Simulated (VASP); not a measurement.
# MgB17N17 (a cell with a defect) in VASP: further runs, part 2 of 2

VASP 6.6.1. Earlier steps stand in the parts before.

### Step 3. Single point, PBE

File INCAR:

```
SYSTEM = MgB17N17
PREC = Accurate ; ENCUT = 520
EDIFF = 1E-6 ; ISMEAR = -1
SIGMA = 0.01 ; LREAL = Auto
LASPH = .True. ; NELM = 120
ALGO = Normal ; ISIF = 2
LWAVE = .False. ; LCHARG = .True.
GGA = PE ; LELF = .True.
LVHAR = .True. ; NBANDS = 92
NELECT = 136.0 ; GGA_COMPAT = .False.
```

File KPOINTS:

```
Automatic mesh
0
Gamma
  1 1 1
  0.25 0.25 0.25
```

File POSCAR:

```
MgB17N17
1.0
    7.4650312800      0.0000000000      0.0000000000
   -3.7325156400      6.4649067300      0.0000000000
    0.0000000000      0.0000000000      6.4954828800
B N Mg
17 17 1
Direct
    0.1188962701      0.2354654233      0.2371127795
    0.2308334621      0.1123920314      0.8016381686
    0.1246309017      0.5712650088      0.2142273370
    0.2209353297      0.4399764944      0.7382257930
    0.1186887244      0.9015447931      0.2369294213
    0.2202303729      0.7633681670      0.8015490297
    0.4498164304      0.2319705547      0.2075376111
    0.5505591744      0.0938912231      0.8203505572
    0.4512775129      0.5705604356      0.2481498342
    0.4513074263      0.9002129873      0.2539603337
    0.5384052336      0.7602971250      0.7277288059
    0.7820915341      0.2281841118      0.2243029544
    0.8898979743      0.1071580811      0.7525095655
    0.7841644372      0.5714639289      0.2049450402
    0.9142610744      0.4080662120      0.9047119527
    0.7842709409      0.9013039543      0.2521737075
    0.9156158072      0.8304588487      0.7555686145
    0.1127162608      0.2130432901      0.7559151630
    0.2287503202      0.1239411539      0.2336465245
    0.1049783051      0.5415812086      0.8046260912
    0.2290644332      0.4577093102      0.2330120836
    0.1092960113      0.8767510866      0.7996888139
    0.2279214433      0.7892451064      0.2434020733
    0.5629817028      0.1249004872      0.2469603923
    0.4285173502      0.5530619620      0.6730931450
    0.5646987112      0.4569431739      0.2423082362
    0.4404705101      0.8739074260      0.7912631124
    0.5630410783      0.7915919307      0.2534385865
    0.7778129709      0.2095252192      0.8124342866
    0.8965447316      0.1254233099      0.2514883081
    0.4473913717      0.2091781145      0.8327554856
    0.8945946709      0.4538668727      0.1474589369
    0.7685545918      0.8788686732      0.7189896558
    0.8948620033      0.7887674506      0.2351581904
    0.5383954129      0.3809247531      0.5774680758
```

Potentials or basis: VASP PAW PBE potentials, release 64 (B, N, Mg).

Command:

```
> cat potpaw_PBE.64/B/POTCAR potpaw_PBE.64/N/POTCAR potpaw_PBE.64/Mg/POTCAR > POTCAR
> mpirun -np 1 vasp_std > vasp.out
```

OUTCAR:

```text
SYSTEM = MgB17N17
   PREC = Accurate
   ENCUT = 520
   EDIFF = 1E-6
   ISMEAR = -1
   LREAL = Auto
   LASPH = .True.
   NELM = 120
   ISIF = 2
   GGA = PE
   NELECT = 136.0

 ion  position               nearest neighbor table
   1  0.119  0.235  0.237-  19 1.43  21 1.44  30 1.44
   2  0.231  0.112  0.802-  31 1.42  18 1.45  22 1.52  35 2.61
   3  0.125  0.571  0.214-  21 1.41  23 1.42  32 1.55
   4  0.221  0.440  0.738-  25 1.41  18 1.47  20 1.47  35 2.82
   5  0.119  0.902  0.237-  23 1.43  19 1.44  34 1.45
   6  0.220  0.763  0.802-  27 1.43  20 1.43  22 1.45
   7  0.450  0.232  0.208-  19 1.44  24 1.45  26 1.47  35 2.59
   8  0.551  0.094  0.820-  31 1.42  27 1.43  29 1.47  35 2.70
   9  0.451  0.571  0.248-  28 1.43  21 1.44  26 1.47  35 2.81
  10  0.451  0.900  0.254-  28 1.42  23 1.45  24 1.45
  11  0.538  0.760  0.728-  25 1.39  27 1.43  33 1.49
  12  0.782  0.228  0.224-  30 1.42  24 1.42  32 1.54
  13  0.890  0.107  0.753-  29 1.44  18 1.44  33 1.49  17 2.17
  14  0.784  0.571  0.205-  34 1.42  26 1.44  32 1.52
  15  0.914  0.408  0.905-  20 1.42  29 1.44  32 1.64
  16  0.784  0.901  0.252-  28 1.43  34 1.45  30 1.45
  17  0.916  0.830  0.756-  33 1.34  22 1.34  13 2.17
  18  0.113  0.213  0.756-  13 1.44   2 1.45   4 1.47
  19  0.229  0.124  0.234-   1 1.43   5 1.44   7 1.44
  20  0.105  0.542  0.805-  15 1.42   6 1.43   4 1.47
  21  0.229  0.458  0.233-   3 1.41   1 1.44   9 1.44
  22  0.109  0.877  0.800-  17 1.34   6 1.45   2 1.52
  23  0.228  0.789  0.243-   3 1.42   5 1.43  10 1.45
  24  0.563  0.125  0.247-  12 1.42   7 1.45  10 1.45
  25  0.429  0.553  0.673-  11 1.39   4 1.41  35 1.94
  26  0.565  0.457  0.242-  14 1.44   9 1.47   7 1.47  35 2.23
  27  0.440  0.874  0.791-   6 1.43  11 1.43   8 1.43
  28  0.563  0.792  0.253-  10 1.42   9 1.43  16 1.43
  29  0.778  0.210  0.812-  13 1.44  15 1.44   8 1.47
  30  0.897  0.125  0.251-  12 1.42   1 1.44  16 1.45
  31  0.447  0.209  0.833-   8 1.42   2 1.42  35 2.00
  32  0.895  0.454  0.147-  14 1.52  12 1.54   3 1.55  15 1.64
  33  0.769  0.879  0.719-  17 1.34  11 1.49  13 1.49
  34  0.895  0.789  0.235-  14 1.42  16 1.45   5 1.45
  35  0.538  0.381  0.577-  25 1.94  31 2.00  26 2.23   7 2.59   2 2.61   8 2.70   9 2.81   4 2.82

  LATTYP: Found a hexagonal cell.
 ALAT       =     7.4650312800
 C/A-ratio  =     0.8701213212

[... 205 lines left out ...]
   LHFCALC =     F    Hartree Fock is set to
   AEXX    =    0.0000 exact exchange contribution
   IVDW    =     0    specifies the selected vdW correction
   LEPSILON=     F    determine dielectric tensor
   LRPA    =     F    only Hartree local field effects (RPA)
 non-spin polarized calculation
  energy-cutoff  :      520.00
  volume of cell :      313.48
 maximum number of plane-waves:      8452
   NGX = 27   NGY = 27   NGZ = 25

 number of electron     136.0000001 magnetization

 Free energy of the ion-electron system (eV)
  ---------------------------------------------------
  ext. energy  EPLUGINS =         0.00000000
  ---------------------------------------------------
  free energy    TOTEN  =      -301.70852712 eV

  energy without entropy =     -301.70852712  energy(sigma->0) =     -301.70852712

 E-fermi :   3.2994     XC(G=0): -10.0625

 val. band max:        3.0693570491   @ k =  -0.2500  -0.2500   0.2500
 cond. band min:       5.2748330072   @ k =   0.5000  -0.2500   0.2500
 fundamental gap:      2.2054759581
 Fermi energy:         3.2994073923

 k-point     1 :       0.2500    0.2500    0.2500
  band No.  band energies     occupation
      1     -15.2992      2.00000
      2     -14.7678      2.00000
      3     -14.6499      2.00000
      4     -14.3363      2.00000
      5     -14.0615      2.00000
      6     -13.6947      2.00000
[... 487 lines left out ...]
     79       8.8712      0.00000
     80       9.1469      0.00000
 [bands above 80 left out]

------------------------ aborting loop because EDIFF is reached ----------------------------------------

  FORCE on cell =-STRESS in cart. coord.  units (eV):
  Direction    XX          YY          ZZ          XY          YZ          ZX
  --------------------------------------------------------------------------------------
  -------------------------------------------------------------------------------------
  Total        4.9867069      6.2406058    -10.7173626     -3.6300615     -1.8734779     -0.8968822
  in kB       25.4870216     31.8956896    -54.7763599    -18.5532171     -9.5753314     -4.5839584
  external PRESSURE =       0.8687838 kB  Pullay stress =       0.0000000 kB

 VOLUME and BASIS-vectors are now :
 -----------------------------------------------------------------------------
  energy-cutoff  :      520.00
  volume of cell :      313.48
      direct lattice vectors                 reciprocal lattice vectors
     7.465031280  0.000000000  0.000000000     0.133957912  0.077340636  0.000000000
    -3.732515640  6.464906730  0.000000000     0.000000000  0.154681273  0.000000000
     0.000000000  0.000000000  6.495482880     0.000000000  0.000000000  0.153953142

 POSITION                                       TOTAL-FORCE (eV/Angst)
 -----------------------------------------------------------------------------------
      0.00869      1.52226      1.54016        -0.162130      0.048296      0.055147
      1.30367      0.72660      5.20703         0.203235     -0.091261     -0.078717
     -1.20188      3.69318      1.39151        -0.155716      0.029364     -0.082563
      0.00707      2.84441      4.79513         0.252011     -0.101938     -0.093880
     -2.47902      5.82840      1.53897        -0.184818      0.044230      0.027515
     -1.20526      4.93510      5.20645         0.111029     -0.026496     -0.046639
[... 27 lines left out ...]
      3.73609      5.09931      1.52747         0.223429     -0.108071      0.002558
      2.59733      2.46264      3.75093         0.056413      0.012011      0.009885
 -----------------------------------------------------------------------------------
    total drift:                                0.000517     -0.004326     -0.003243

  FREE ENERGIE OF THE ION-ELECTRON SYSTEM (eV)
  ---------------------------------------------------
  free  energy   TOTEN  =      -301.7085271241 eV

  energy  without entropy=     -301.7085271241  energy(sigma->0) =     -301.70852712
```

stdout:

```text
POSCAR found type information on POSCAR B N Mg
 POSCAR found :  3 types and      35 ions
 scaLAPACK will be used
 LDA part: xc-table for (Slater+PW92), standard interpolation
 POSCAR, INCAR and KPOINTS ok, starting setup
 FFT: planning ... GRIDC
 FFT: planning ... GRID_SOFT
 FFT: planning ... GRID
 WAVECAR not read
 entering main loop
 the old and the new charge density differ
 old charge density:   138.00000 new  136.00000
    0.334E+01
```

It took 7.4 min on 1 thread of Intel Xeon 8481C, shared host; peak memory 0.43 GiB.

Results:

```yaml
Free_energy: -301.7085 eV
Largest_force: 0.329 eV/Å
```

Forces on the atoms (eV/Å):
```
B   -0.162  0.048  0.055
B    0.203 -0.091 -0.079
B   -0.156  0.029 -0.083
B    0.252 -0.102 -0.094
B   -0.185  0.044  0.028
B    0.111 -0.026 -0.047
B   -0.191  0.056  0.103
B   -0.047 -0.114 -0.082
B   -0.194  0.073 -0.066
B   -0.148  0.047  0.023
B    0.156 -0.065 -0.033
B   -0.109  0.031 -0.094
B    0.083 -0.016  0.033
B   -0.113  0.039  0.032
B    0.067  0.079  0.001
B   -0.175  0.139  0.004
B    0.081  0.037 -0.011
N   -0.124  0.107  0.000
N    0.206 -0.119  0.137
N   -0.161  0.091  0.104
N    0.214 -0.058  0.016
N   -0.093 -0.011 -0.109
N    0.117 -0.099  0.022
N    0.153 -0.055  0.062
N   -0.127  0.118  0.088
N    0.127 -0.127 -0.050
N   -0.134  0.159 -0.070
N    0.183 -0.137 -0.027
N   -0.133  0.123  0.274
N    0.110 -0.204 -0.027
N   -0.171  0.010 -0.146
N    0.104 -0.045 -0.066
N   -0.027  0.134  0.086
N    0.223 -0.108  0.003
Mg   0.056  0.012  0.010
```

Levels at points of the mesh, in eV from the Fermi level:
| k point | band 65 | band 66 | band 67 | band 68 | band 69 | band 70 | band 71 | band 72 |
| --- | --- | --- | --- | --- | --- | --- | --- | --- |
| (0.25, 0.25, 0.25) | -1.34 | -0.97 | -0.81 | -0.23 | 2.09 | 3.12 | 3.39 | 3.86 |

Caveat: the cell carries a net charge on a neutralising background, which shifts energy and pressure; the cell is charged against a uniform background, so pressure and absolute levels hang on convention.

### Step 4. Single point, r2SCAN

File POSCAR:

```
MgB17N17
1.0
    7.4650312800      0.0000000000      0.0000000000
   -3.7325156400      6.4649067300      0.0000000000
    0.0000000000      0.0000000000      6.4954828800
B N Mg
17 17 1
Direct
    0.1472237400      0.2286691700      0.2733503100
    0.1263951200      0.0719223400      0.7063725100
    0.1461852600      0.5629975500      0.2496406600
    0.1671313600      0.4364041900      0.7368127500
    0.1489081900      0.8987655500      0.2647194200
    0.1730574300      0.7579043500      0.6983854300
    0.4927597400      0.2392290900      0.3405982600
    0.5382732600      0.1024664200      0.6943846700
    0.4793459600      0.5640084500      0.2531362100
    0.4812527100      0.8985072300      0.2546507700
    0.4968793500      0.7573050800      0.7629812700
    0.8119033300      0.2274865200      0.2439105400
    0.8369243000      0.0889196400      0.7917731300
    0.8146673500      0.5639246800      0.2345310800
    0.8118410700      0.4155299400      0.7043670100
    0.8131527700      0.8957549600      0.2490543800
    0.8327985300      0.7444669700      0.7689209500
    0.0605719000      0.2070458000      0.7459396300
    0.2566390000      0.1181981800      0.3061586700
    0.0462462400      0.5350087400      0.6859804900
    0.2567623400      0.4517832800      0.2671554800
    0.0568510200      0.8647497600      0.7245924000
    0.2573171000      0.7859927400      0.2500114600
    0.5921885400      0.1177067700      0.2619200300
    0.3777526300      0.5416742500      0.7887799700
    0.5887355300      0.4509057900      0.2262395200
    0.3974973000      0.8786041000      0.7098851500
    0.5905877500      0.7853124200      0.2504043400
    0.7340701400      0.2048599400      0.8076594700
    0.9252342200      0.1181457900      0.2467271600
    0.5580159200      0.2776128800      0.5793385000
    0.9237668200      0.4516155300      0.2361728400
    0.7263513400      0.8621039500      0.7812570900
    0.9255824400      0.7861983800      0.2467569200
    0.5405622300      0.4166211800      0.8887876100
```

File INCAR.step1:

```
SYSTEM = MgB17N17
  PREC = Accurate
  ENCUT = 580
  ISMEAR = -1
  SIGMA = 0.01
  LREAL = Auto
  LASPH = .True.
  NELM = 120
  NBANDS = 92
  GGA = PE
  ALGO = Normal
  EDIFF = 1E-5
  LWAVE = .True.
  LCHARG = .False.
  GGA_COMPAT = .False.
```

File INCAR.step2:

```
SYSTEM = MgB17N17
  PREC = Accurate
  ENCUT = 580
  EDIFF = 1E-6
  ISMEAR = -1
  SIGMA = 0.01
  LREAL = Auto
  LASPH = .True.
  NELM = 120
  ALGO = Normal
  ISIF = 2
  LWAVE = .False.
  LCHARG = .False.
  METAGGA = R2SCAN
  LMIXTAU = .True.
  NBANDS = 92
  ISTART = 1
  GGA_COMPAT = .False.
```

KPOINTS is that of step 3.

Command:

```
> cat potpaw_PBE.64/B/POTCAR potpaw_PBE.64/N/POTCAR potpaw_PBE.64/Mg/POTCAR > POTCAR
> cp INCAR.step1 INCAR
> mpirun -np 1 vasp_std > vasp.out
> cp INCAR.step2 INCAR
> mpirun -np 1 vasp_std > vasp.out
```

Run time: 16 min. Hardware: 1 thread of Intel Xeon (Emerald Rapids), shared host; peak memory 0.56 GiB.

It converged, with:

```yaml
Free_energy: -322.0663 eV
Pressure: 0.8 GPa
Largest_force: 0.570 eV/Å
Band_gap_on_the_k_mesh: 2.17 eV
```

Forces on the atoms (eV/Å):
```
B   -0.140  0.072 -0.079
B   -0.273 -0.225 -0.016
B   -0.174  0.098 -0.017
B    0.251  0.134  0.086
B   -0.128  0.083 -0.005
B    0.037 -0.053  0.020
B    0.024 -0.023  0.021
B    0.044 -0.072 -0.054
B   -0.173  0.096  0.083
B   -0.182  0.200  0.004
B    0.057 -0.329  0.053
B   -0.250  0.081  0.025
B   -0.071 -0.053 -0.086
B   -0.112  0.092  0.032
B    0.353  0.084  0.083
B   -0.174  0.107  0.012
B   -0.037 -0.077  0.013
N    0.167 -0.197  0.017
N    0.022 -0.081 -0.034
N   -0.063 -0.088 -0.039
N    0.181 -0.090  0.040
N    0.041  0.368 -0.096
N    0.109 -0.124  0.021
N    0.152 -0.144 -0.123
N   -0.271  0.152 -0.036
N    0.094  0.025 -0.103
N    0.089  0.179 -0.038
N    0.208 -0.140  0.001
N    0.101  0.016 -0.084
N    0.229 -0.109  0.079
N   -0.415 -0.118  0.373
N    0.142 -0.060  0.000
N    0.060  0.220  0.000
N    0.110 -0.101 -0.063
Mg  -0.009  0.076 -0.091
```

Stress tensor (GPa, compression positive):
```
 2.63 -2.59 -0.95
-2.59 -1.68 -0.01
-0.95 -0.01  1.37
```

Levels at points of the mesh, in eV from the valence-band top:
```csv
k point,band 65,band 66,band 67,band 68,band 69,band 70,band 71,band 72,band 73,band 74
"(0.25, 0.25, 0.25)",-1.34,-1.19,-0.85,-0.51,-0.12,2.20,3.51,3.80,4.31,4.55
```

Caveat: the PAW data sets were made with another functional, which shifts forces and pressure a little.
